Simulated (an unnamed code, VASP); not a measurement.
# CdTe in VASP and in the unnamed code

```
Cd Te
1.0
     6.49054    0.00000    0.00000
     0.00000    4.58950    0.00000
     0.00000    0.00000   36.20106
Cd Te
7 7
Direct
  0.56060 0.50000 0.32632
  0.98118 0.00000 0.36979
  0.48931 0.50000 0.43754
  0.98515 0.00000 0.50000
  0.48931 0.50000 0.56246
  0.98118 0.00000 0.63021
  0.56059 0.50000 0.67368
  0.75964 0.00000 0.30386
  0.23284 0.50000 0.37469
  0.74092 0.00000 0.43572
  0.23589 0.50000 0.50000
  0.74092 0.00000 0.56428
  0.23284 0.50000 0.62531
  0.75963 0.00000 0.69614
```

Alike in both runs: task single point; functional PBEsol; k mesh 4 × 6 × 1; occupations gaussian, width 0.05 eV; no spin polarisation.

|  | VASP | unnamed code |
| --- | --- | --- |
| version | VASP 6.6.1 | unnamed code |
| potentials or method | VASP PAW PBE potentials, release 64 (Cd, Te) | plane-wave PAW, scalar-relativistic |
| plane-wave cutoff (eV) | 400 | 420 |
| valence electrons in the cell | 126 | 252 |

|  | VASP | unnamed code | unnamed code less VASP |
| --- | --- | --- | --- |
| gap on the k mesh at the Fermi level (eV) | 1.14 | 1.14 | 0.000 |
| rms of the force components (eV/Å) | 0.010 | 0.005 | -0.0049 |

VASP's potentials were made for PBE, not for PBEsol, and the unnamed code warns of the same on its side. VASP's potentials hold 126 valence electrons a cell and the unnamed code's 252, so a difference there can come from the potentials and not from the codes.

Spin-orbit coupling is off throughout.

Cost of the runs:

|  | VASP | unnamed code |
| --- | --- | --- |
| wall time | not given | 72 s |
| run on | 1 core | 4 threads |
| processor | Intel Xeon 8259CL | Intel Xeon at 2.3 GHz |
| launch command | `mpirun -np 1 vasp_std > vasp.out` | `dft run input.yaml --threads 4 --pin off --max-ram 7168MiB --backend cpu --events-out ev --progress --plain --runs-dir out` |

Each run was timed once on a shared host, so it is rough. A run may also have computed things that aren't shown. The unnamed code was a development build. These times show the scale of the cost.
